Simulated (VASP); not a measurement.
Input of a VASP 6.6.1 run:

INCAR

```
  PREC = Accurate
  ENCUT = 520
  EDIFF = 1E-6
  ISMEAR = -1
  SIGMA = 0.01
  LREAL = Auto
  LASPH = T
  NELM = 120
  ALGO = Normal
  ISIF = 2
  LWAVE = F
  LCHARG = F
  GGA = PE
  NELECT = 134.0
  NBANDS = 88
  GGA_COMPAT = F
```

The input KPOINTS:

```
regular mesh
0
Gamma
  1 1 1
```

POSCAR

```
Al16N17
1.0
    6.2595139300      0.0000000600      0.0000000000
   -3.1297570200      5.4208980500      0.0000000000
    0.0000000000      0.0000000000     10.0348065100
Al N
16 17
Direct
    0.3379694564      0.1758099804      0.2480065757
    0.1706528593      0.3431032963      0.4911139039
    0.3280780361      0.1723459788      0.7451337495
    0.1654399233      0.3404860178      0.9991404408
    0.3380089140      0.6776987772      0.2480263070
    0.1710974817      0.8433229970      0.4906314830
    0.3280936162      0.6712788078      0.7451268734
    0.1678753195      0.8416889504      0.9962672414
    0.8302088842      0.1728683959      0.2482070778
    0.6646142367      0.3172383882      0.5064432478
    0.8381489775      0.1768419072      0.7498423604
    0.6634286844      0.3397171360      0.9934915028
    0.8397509954      0.6776273812      0.2452050269
    0.6646446613      0.8630208347      0.5064516187
    0.8353764909      0.6754338333      0.7472904428
    0.6634367248      0.8392135248      0.9934998737
    0.3527243250      0.1863220761      0.4417571974
    0.1674761053      0.3415031924      0.1940695118
    0.3280025741      0.1733718236      0.9362119729
    0.1662459224      0.3409049521      0.6870394554
    0.3527479511      0.6819908703      0.4417986531
    0.1767703923      0.8461339703      0.1858595876
    0.3280257510      0.6701679218      0.9362122718
    0.1652246113      0.8403804956      0.6871927220
    0.8425194931      0.1790987288      0.4388247044
    0.6630524300      0.3391956357      0.1798917596
    0.8341365410      0.1748245293      0.9396901665
    0.6656354331      0.3388458781      0.6975336289
    0.8837722408      0.5772085950      0.4195658377
    0.6630600984      0.8393804713      0.1798852821
    0.8345471082      0.6750211711      0.9380202788
    0.6656744542      0.8423451092      0.6975373160
   -0.1161536677     -0.1776915899      0.4195198976
```

Potentials or basis: VASP PAW PBE potentials, release 64 (Al, N).

Command:

```bash
$ cat potpaw_PBE.64/Al/POTCAR potpaw_PBE.64/N/POTCAR > POTCAR
$ mpirun -np 1 vasp_gam > vasp.out
```

**Question.** What does it give for the largest force?

**Answer.** 0.069 eV/Å.

Forces on the atoms (eV/Å):
```
Al  -0.005  0.003  0.000
Al  -0.002  0.000  0.000
Al  -0.005  0.002 -0.003
Al  -0.001  0.003  0.007
Al  -0.001 -0.006 -0.002
Al   0.005  0.006  0.007
Al  -0.003  0.000 -0.003
Al  -0.001  0.001 -0.003
Al   0.006  0.002  0.004
Al  -0.003  0.004 -0.003
Al   0.001  0.001 -0.002
Al  -0.004  0.002  0.000
Al   0.002  0.006 -0.008
Al   0.002 -0.003 -0.004
Al  -0.001  0.003 -0.004
Al  -0.005  0.003 -0.002
N    0.002 -0.001  0.010
N    0.003  0.001 -0.002
N    0.003 -0.002  0.000
N    0.003 -0.002  0.001
N    0.000 -0.003  0.006
N   -0.002 -0.003  0.001
N    0.002  0.000 -0.002
N    0.002 -0.001 -0.005
N    0.010  0.003  0.002
N    0.002  0.001  0.003
N   -0.001 -0.002 -0.001
N   -0.001 -0.004 -0.007
N    0.030 -0.062  0.005
N    0.003 -0.002  0.004
N   -0.001 -0.002  0.000
N   -0.002 -0.004 -0.008
N   -0.041  0.053  0.010
```

Caveat: the k points lie up to 1.16 Å⁻¹ apart, too coarse for converged energies, forces and pressures; the cell carries a net charge on a neutralising background, which shifts energy and pressure.

Cost: the PBE single point behind this (33 atoms in its input) needed 2.2 min of wall time on one MPI rank of Intel Xeon (Emerald Rapids). The host was shared with other jobs, which can slow a run.
